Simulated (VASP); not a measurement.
# Be5Zn3Se8 (P1) in VASP: single point with PBEsol

Aim: the single point of Be5Zn3Se8 with PBEsol.

Program: VASP 6.6.1. These are calculated values, not measurements. Logs are shortened: lines on timing, memory, paths and dates and some standing lists are left out, and cuts for length are marked.

## Step 1: The cell of the first run

The typed cell holds 64 atoms: a = 10.639 Å, b = 10.639 Å, c = 10.639 Å, α = 90.00°, β = 90.00°, γ = 90.00°.

## Step 2: Single point, PBEsol

INCAR reads:

```
PREC = Accurate
ENCUT = 600
EDIFF = 1E-6
ISMEAR = -1
SIGMA = 0.05
LREAL = Auto
LASPH = T
NELM = 120
ALGO = Normal
ISIF = 2
LWAVE = F
LCHARG = T
GGA = PS
LELF = T
LVHAR = T
NBANDS = 226
ISYM = 0
GGA_COMPAT = F
```

KPOINTS reads:

```
Automatic mesh
0
Gamma
  1 1 1
  0.25 0.25 0.25
```

POSCAR reads:

```
Be5Zn3Se8
1.0
   10.6390009424      0.0000000000      0.0000000000
    0.0000000000     10.6390009424      0.0000000000
    0.0000000000      0.0000000000     10.6390009424
Be Zn Se
20 12 32
Direct
    0.0024350000      0.9997190000      0.9920850000
    0.9999040000      0.0023220000      0.5075860000
    0.0051390000      0.4985450000      0.9996920000
    0.4964950000      0.9994750000      0.9973710000
    0.2451850000      0.2454800000      0.9990980000
    0.2472520000      0.2469540000      0.4994270000
    0.2472700000      0.7511980000      0.9994320000
    0.2454210000      0.7532160000      0.4997720000
    0.7533480000      0.2430770000      0.5021630000
    0.7542610000      0.7564660000      0.9974550000
    0.7506310000      0.7550650000      0.5022420000
    0.2446910000      0.0012370000      0.7517650000
    0.2495340000      0.4963350000      0.2471760000
    0.7555220000      0.0006080000      0.7507450000
    0.0051860000      0.2494210000      0.2490900000
    0.0023580000      0.2414620000      0.7493400000
    0.0002980000      0.7574480000      0.7527180000
    0.4930720000      0.2482120000      0.2500710000
    0.4960920000      0.2408440000      0.7493470000
    0.4966420000      0.7493860000      0.2458020000
    0.0035100000      0.4971570000      0.5023820000
    0.5018310000      0.0013730000      0.5039200000
    0.4966110000      0.4993020000      0.0065830000
    0.4975620000      0.4978810000      0.4947490000
    0.7516020000      0.2458460000      0.9993500000
    0.2506680000      0.0013890000      0.2473080000
    0.2463930000      0.4962840000      0.7518230000
    0.7502780000      0.0017740000      0.2512120000
    0.7498710000      0.4997620000      0.2516320000
    0.7564220000      0.5003200000      0.7521960000
    0.0038700000      0.7510280000      0.2469040000
    0.5015390000      0.7600720000      0.7529060000
    0.1156530000      0.1274410000      0.1157400000
    0.1263290000      0.1245490000      0.6265040000
    0.1339120000      0.6163830000      0.1175990000
    0.1240230000      0.6409570000      0.6278650000
    0.6053930000      0.1239900000      0.1256200000
    0.6353670000      0.1284440000      0.6353040000
    0.6283610000      0.6411240000      0.1233010000
    0.6315880000      0.6331090000      0.6187910000
    0.3649940000      0.3649750000      0.1317370000
    0.3724900000      0.3579220000      0.6246400000
    0.3796770000      0.8683830000      0.1159530000
    0.3572290000      0.8780650000      0.6256030000
    0.8905810000      0.3759150000      0.1257870000
    0.8781260000      0.3566920000      0.6266400000
    0.8787720000      0.8798600000      0.1090620000
    0.8742010000      0.8777900000      0.6270450000
    0.3745110000      0.1375720000      0.3771150000
    0.3711930000      0.1215380000      0.8748660000
    0.3637240000      0.6317100000      0.3653490000
    0.3673920000      0.6333680000      0.8817070000
    0.8859740000      0.1305530000      0.3821600000
    0.8842010000      0.1160410000      0.8667260000
    0.8692400000      0.6341310000      0.3849370000
    0.8860110000      0.6331090000      0.8838230000
    0.1333900000      0.3684730000      0.3684320000
    0.1156020000      0.3639700000      0.8800090000
    0.1232070000      0.8798700000      0.3898070000
    0.1264180000      0.8771480000      0.8762970000
    0.6261190000      0.3545770000      0.3729120000
    0.6132550000      0.3670880000      0.8664420000
    0.6223300000      0.8604900000      0.3745430000
    0.6358090000      0.8885310000      0.8822850000
```

Potentials or basis: VASP PAW PBE potentials, release 64 (Be, Zn, Se).

Launch:

```
$ cat potpaw_PBE.64/Be/POTCAR potpaw_PBE.64/Zn/POTCAR potpaw_PBE.64/Se/POTCAR > POTCAR
$ mpirun -np 1 vasp_std > vasp.out
```

OUTCAR:

```text
PREC = Accurate
   ENCUT = 600
   EDIFF = 1E-6
   ISMEAR = -1
   LREAL = Auto
   LASPH = T
   NELM = 120
   ISIF = 2
   GGA = PS
   ISYM = 0

 ion  position               nearest neighbor table
   1  0.002  1.000  0.992-  54 2.21  47 2.21  60 2.23  33 2.24
   2  1.000  0.002  0.508-  59 2.23  34 2.26  53 2.26  48 2.27
   3  0.005  0.499  1.000-  45 2.23  35 2.24  58 2.25  56 2.27
   4  0.496  0.999  0.997-  37 2.23  43 2.25  64 2.26  50 2.27
   5  0.245  0.245  0.999-  33 2.24  58 2.26  41 2.29  50 2.30
   6  0.247  0.247  0.499-  49 2.21  42 2.22  57 2.25  34 2.28
[... 56 lines left out ...]
  63  0.622  0.860  0.375-  11 2.23  20 2.25  22 2.41  28 2.42
  64  0.636  0.889  0.882-  14 2.24  10 2.25   4 2.26  32 2.41

IMPORTANT INFORMATION: All symmetrisations will be switched off!
NOSYMM: (Re-)initialisation of all symmetry stuff for point group C_1.

----------------------------------------------------------------------------------------

                                     Primitive cell

  volume of cell :    1204.2109

  direct lattice vectors                    reciprocal lattice vectors
    10.639000942  0.000000000  0.000000000     0.093993788  0.000000000  0.000000000
     0.000000000 10.639000942  0.000000000     0.000000000  0.093993788  0.000000000
     0.000000000  0.000000000 10.639000942     0.000000000  0.000000000  0.093993788

  length of vectors
    10.639000942 10.639000942 10.639000942     0.093993788  0.093993788  0.093993788

  position of ions in fractional coordinates (direct lattice)
     0.002435000  0.999719000  0.992085000
     0.999904000  0.002322000  0.507586000
     0.005139000  0.498545000  0.999692000
     0.496495000  0.999475000  0.997371000
     0.245185000  0.245480000  0.999098000
     0.247252000  0.246954000  0.499427000
[... 56 lines left out ...]
     0.622330000  0.860490000  0.374543000
     0.635809000  0.888531000  0.882285000

  ion indices of the primitive-cell ions
   primitive index   ion index
                 1           1
                 2           2
                 3           3
                 4           4
                 5           5
                 6           6
[... 56 lines left out ...]
                63          63
                64          64

----------------------------------------------------------------------------------------

 KPOINTS: Automatic mesh

Automatic generation of k-mesh.
 Grid dimensions read from file:
 generate k-points for:    1    1    1

 Generating k-lattice:

  Cartesian coordinates                     Fractional coordinates (reciprocal lattice)
     0.093993788  0.000000000  0.000000000     1.000000000  0.000000000  0.000000000
     0.000000000  0.093993788  0.000000000     0.000000000  1.000000000  0.000000000
     0.000000000  0.000000000  0.093993788     0.000000000  0.000000000  1.000000000

  Length of vectors
     0.093993788  0.093993788  0.093993788

  Shift w.r.t. Gamma in fractional coordinates (k-lattice)
     0.250000000  0.250000000  0.250000000

 Subroutine IBZKPT returns following result:
 ===========================================

 Found      4 irreducible k-points:

 Following reciprocal coordinates:
            Coordinates               Weight
  0.250000  0.250000  0.250000      2.000000
 -0.250000  0.250000  0.250000      2.000000
 -0.250000 -0.250000  0.250000      2.000000
  0.250000 -0.250000  0.250000      2.000000
   k-points           NKPTS =      4   k-points in BZ     NKDIM =      4   number of bands    NBANDS=    226
   number of dos      NEDOS =    301   number of ions     NIONS =     64
   total plane-waves  NPLWV = 729000
   dimension x,y,z NGX =    90 NGY =   90 NGZ =   90
   dimension x,y,z NGXF=   180 NGYF=  180 NGZF=  180
   ions per type =              20  12  32
   NGX,Y,Z   is equivalent  to a cutoff of  14.06, 14.06, 14.06 a.u.
   NGXF,Y,Z  is equivalent  to a cutoff of  28.13, 28.13, 28.13 a.u.
 SYSTEM =  unknown system
   PREC   = accura    normal or accurate (medium, high low for compatibility)
   ISTART =      0    job   : 0-new  1-cont  2-samecut
   ICHARG =      2    charge: 1-file 2-atom 10-const
   ISPIN  =      1    spin polarized calculation?
   LNONCOLLINEAR =      F non collinear calculations
   LSORBIT =      F    spin-orbit coupling
   LASPH  =      T    aspherical Exc in radial PAW
   ENCUT  =  600.0 eV  44.10 Ry    6.64 a.u.  21.25 21.25 21.25*2*pi/ulx,y,z
   NELM   =    120;   NELMIN=  2; NELMDL= -5     # of ELM steps
   EDIFF  = 0.1E-05   stopping-criterion for ELM
   LREAL  =      T    real-space projection
   EDIFFG = 0.1E-04   stopping-criterion for IOM
   NSW    =      0    number of steps for IOM
   IBRION =     -1    ionic relax: 0-MD 1-quasi-New 2-CG
   NFREE  =      0    steps in history (QN), initial steepest desc. (CG)
   ISIF   =      2    stress and relaxation
   ISYM   =      0    0-nonsym 1-usesym 2-fastsym
   POTIM  = 0.5000    time-step for ionic-motion
   TEBEG  =    0.0;   TEEND  =   0.0 temperature during run
   PSTRESS=    0.0 pullay stress
   NELECT =     376.0000    total number of electrons
   NUPDOWN=      -1.0000    fix difference up-down
   EMIN   =  10.00;   EMAX   =-10.00  energy-range for DOS
   EFERMI =   0.00;   METHOD = LEGACY
   ISMEAR =    -1;   SIGMA  =   0.05  broadening in eV -4-tet -1-fermi 0-gaus
   EFERMI_NEDOS =   21; number of points for ismear=-14 and -15
   IALGO  =     38    algorithm
   IMIX   =      4    mixing-type and parameters
     AMIX     =   0.40;   BMIX     =  1.00
     AMIX_MAG =   1.60;   BMIX_MAG =  1.00
  volume/ion in A,a.u.               =      18.82       126.98
  Fermi-wavevector in a.u.,A,eV,Ry     =   1.110631  2.098789 16.782814  1.233502
  Thomas-Fermi vector in A             =   2.247185
   LORBIT       =      0    0 simple, 1 ext, 2 COOP (PROOUT), +10 PAW based schemes
   GGA     = PS    functional components
   LHFCALC =     F    Hartree Fock is set to
   AEXX    =    0.0000 exact exchange contribution
   IVDW    =     0    specifies the selected vdW correction
   LEPSILON=     F    determine dielectric tensor
   LRPA    =     F    only Hartree local field effects (RPA)
 non-spin polarized calculation
  energy-cutoff  :      600.00
  volume of cell :     1204.21
 maximum number of plane-waves:     40144
 NGX is ok and might be reduce to    90

 number of electron     375.9999988 magnetization

 Free energy of the ion-electron system (eV)
  ---------------------------------------------------
  ext. energy  EPLUGINS =         0.00000000
  ---------------------------------------------------
  free energy    TOTEN  =      -268.86754769 eV

  energy without entropy =     -268.86754769  energy(sigma->0) =     -268.86754769

 E-fermi :   3.8277     XC(G=0):  -9.6597

 val. band max:        2.5820768452   @ k =  -0.2500   0.2500   0.2500
 cond. band min:       5.6621529027   @ k =   0.2500  -0.2500   0.2500
 fundamental gap:      3.0800760575
 Fermi energy:         3.8276596805

 k-point     1 :       0.2500    0.2500    0.2500
  band No.  band energies     occupation
      1     -10.9093      2.00000
      2     -10.6005      2.00000
      3     -10.5719      2.00000
      4     -10.5584      2.00000
      5     -10.3204      2.00000
      6     -10.3014      2.00000
[... 192 lines left out ...]
    199       6.5461      0.00000
    200       6.6333      0.00000

 k-point     2 :      -0.2500    0.2500    0.2500
  band No.  band energies     occupation
      1     -10.9098      2.00000
      2     -10.5936      2.00000
      3     -10.5779      2.00000
      4     -10.5579      2.00000
      5     -10.3105      2.00000
      6     -10.3062      2.00000
[... 192 lines left out ...]
    199       6.5611      0.00000
    200       6.6350      0.00000

 k-point     3 :      -0.2500   -0.2500    0.2500
  band No.  band energies     occupation
      1     -10.9091      2.00000
      2     -10.6107      2.00000
      3     -10.5705      2.00000
      4     -10.5487      2.00000
      5     -10.3183      2.00000
      6     -10.3007      2.00000
[... 192 lines left out ...]
    199       6.5745      0.00000
    200       6.6022      0.00000

 k-point     4 :       0.2500   -0.2500    0.2500
  band No.  band energies     occupation
      1     -10.9092      2.00000
      2     -10.6103      2.00000
      3     -10.5746      2.00000
      4     -10.5444      2.00000
      5     -10.3237      2.00000
      6     -10.3014      2.00000
[... 192 lines left out ...]
    199       6.5499      0.00000
    200       6.6124      0.00000
 [bands above 200 left out]

------------------------ aborting loop because EDIFF is reached ----------------------------------------

  FORCE on cell =-STRESS in cart. coord.  units (eV):
  Direction    XX          YY          ZZ          XY          YZ          ZX
  --------------------------------------------------------------------------------------
  -------------------------------------------------------------------------------------
  Total        1.9614446      2.6188469      1.4863635      0.0589363      0.4475359     -0.2438949
  in kB        2.6096610      3.4843209      1.9775755      0.0784135      0.5954371     -0.3244970
  external PRESSURE =       2.6905191 kB  Pullay stress =       0.0000000 kB

 VOLUME and BASIS-vectors are now :
 -----------------------------------------------------------------------------
  energy-cutoff  :      600.00
  volume of cell :     1204.21
      direct lattice vectors                 reciprocal lattice vectors
    10.639000942  0.000000000  0.000000000     0.093993788  0.000000000  0.000000000
     0.000000000 10.639000942  0.000000000     0.000000000  0.093993788  0.000000000
     0.000000000  0.000000000 10.639000942     0.000000000  0.000000000  0.093993788

 POSITION                                       TOTAL-FORCE (eV/Angst)
 -----------------------------------------------------------------------------------
      0.02591     10.63601     10.55479         0.001301      0.020645      0.024766
     10.63798      0.02470      5.40021         0.025803      0.024480      0.028308
      0.05467      5.30402     10.63572         0.029585      0.016794      0.009591
      5.28221     10.63342     10.61103        -0.004997      0.020203      0.019135
      2.60852      2.61166     10.62940         0.016702      0.015123      0.015749
      2.63051      2.62734      5.31340         0.005251      0.010617      0.023008
[... 56 lines left out ...]
      6.62097      9.15475      3.98476         0.013932     -0.008228      0.037398
      6.76437      9.45308      9.38663        -0.026905     -0.029394     -0.025762
 -----------------------------------------------------------------------------------
    total drift:                                0.001417      0.001923      0.004407

  FREE ENERGIE OF THE ION-ELECTRON SYSTEM (eV)
  ---------------------------------------------------
  free  energy   TOTEN  =      -268.8675476946 eV

  energy  without entropy=     -268.8675476946  energy(sigma->0) =     -268.86754769
```

It took 89 min on 1 thread of Intel Xeon 8259CL, shared host; peak memory 1.8 GiB.

What came out:

```
Free energy            : -268.8675 eV
Pressure               : 0.3 GPa
Largest force          : 0.065 eV/Å
Band gap on the k mesh : 3.08 eV (least direct gap 3.09 eV)
```

Forces on the atoms (eV/Å):
```
Be   0.001  0.021  0.025
Be   0.026  0.024  0.028
Be   0.030  0.017  0.010
Be  -0.005  0.020  0.019
Be   0.017  0.015  0.016
Be   0.005  0.011  0.023
Be   0.018  0.019  0.023
Be   0.028  0.003  0.010
Be   0.006  0.025  0.007
Be   0.017  0.015  0.016
Be   0.022  0.038  0.025
Be   0.029  0.014  0.016
Be   0.009  0.027  0.013
Be   0.032  0.018  0.017
Be   0.028  0.010  0.018
Be   0.002  0.024  0.022
Be   0.021  0.027  0.024
Be   0.035  0.011  0.000
Be  -0.007  0.019  0.006
Be   0.003  0.009  0.028
Zn  -0.013 -0.008 -0.015
Zn  -0.002 -0.017 -0.008
Zn  -0.003 -0.013 -0.023
Zn  -0.018 -0.013 -0.018
Zn  -0.015 -0.018 -0.015
Zn  -0.017 -0.008 -0.016
Zn  -0.018 -0.016 -0.020
Zn  -0.010 -0.012 -0.009
Zn  -0.025 -0.012 -0.007
Zn  -0.016 -0.013 -0.009
Zn  -0.018 -0.013 -0.012
Zn  -0.002 -0.007 -0.011
Se  -0.012  0.033 -0.002
Se  -0.025 -0.027 -0.037
Se   0.023 -0.032 -0.022
Se  -0.021  0.007 -0.020
Se  -0.021  0.034  0.026
Se  -0.027 -0.041 -0.029
Se  -0.012  0.010 -0.038
Se   0.006  0.005 -0.025
Se  -0.028 -0.027  0.004
Se   0.032 -0.012  0.033
Se   0.020 -0.009 -0.018
Se  -0.002  0.026  0.027
Se   0.002 -0.029 -0.029
Se   0.021 -0.006  0.020
Se   0.027  0.019 -0.011
Se  -0.027 -0.015 -0.020
Se  -0.042  0.005 -0.034
Se  -0.008 -0.025 -0.020
Se  -0.014  0.027 -0.008
Se  -0.015  0.003  0.016
Se  -0.027 -0.025 -0.028
Se   0.030 -0.024 -0.025
Se  -0.030 -0.001  0.020
Se  -0.029 -0.025 -0.016
Se   0.023 -0.032 -0.025
Se  -0.018 -0.004  0.028
Se  -0.021 -0.012  0.006
Se  -0.030 -0.032 -0.039
Se   0.044 -0.007  0.029
Se   0.033  0.039  0.040
Se   0.014 -0.008  0.037
Se  -0.027 -0.029 -0.026
```

Caveat: the PAW data sets were made with another functional, which shifts forces and pressure a little; a shifted mesh leaves out Γ, where band edges can lie.
